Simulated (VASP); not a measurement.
## ZrS2: single point with PBE+D3(BJ)

The system is ZrS2, a slab with vacuum.

```
S Zr
1.0
     3.64884    0.00000    0.00000
    -1.82442    3.15999    0.00000
     0.00000    0.00000   23.33430
S Zr
4 2
Direct
  0.66667 0.33333 0.19285
  0.33333 0.66667 0.31786
  0.33333 0.66667 0.46614
  0.00000 0.00000 0.59116
  0.00000 0.00000 0.25536
  0.66667 0.33333 0.52865
```

```json
{"Program": "VASP 6.6.1", "Task": "single point", "Functional": "PBE", "Dispersion": "D3(BJ)", "Potentials or basis": "VASP PAW PBE potentials, release 64 (S, Zr_sv)", "Cutoff": "400 eV", "k mesh": "9 × 9 × 1", "Occupations": "gaussian, width 0.05 eV", "Spin": "no spin polarisation", "Dipole correction": "yes", "Further INCAR settings": "ALGO = Normal; EDIFF = 1e-06; NBANDS = 33; NELMDL = -8"}
```

```yaml
Largest_force: 0.044 eV/Å
Band_gap_on_the_k_mesh: 1.04 eV (least direct gap 1.67 eV)
Dispersion_energy_per_atom: -0.281 eV
```

Forces in eV/Å, atoms in the order of the input:
```
S    0.000  0.000 -0.003
S    0.000  0.000 -0.006
S    0.000  0.000  0.006
S    0.000  0.000  0.003
Zr   0.000  0.000  0.044
Zr   0.000  0.000 -0.044
```

Levels at points of the mesh, in eV from the valence-band top:
```csv
k point,band 21,band 22,band 23,band 24,band 25,band 26,band 27,band 28
"(0.00, 0.00, 0.00)",-0.06,-0.06,0.00,0.00,1.67,1.67,1.67,1.67
```

Run time: 110 s on 1 thread of Intel(R) Xeon(R) Processor (Emerald Rapids), on a shared host, peak memory 0.32 GiB.
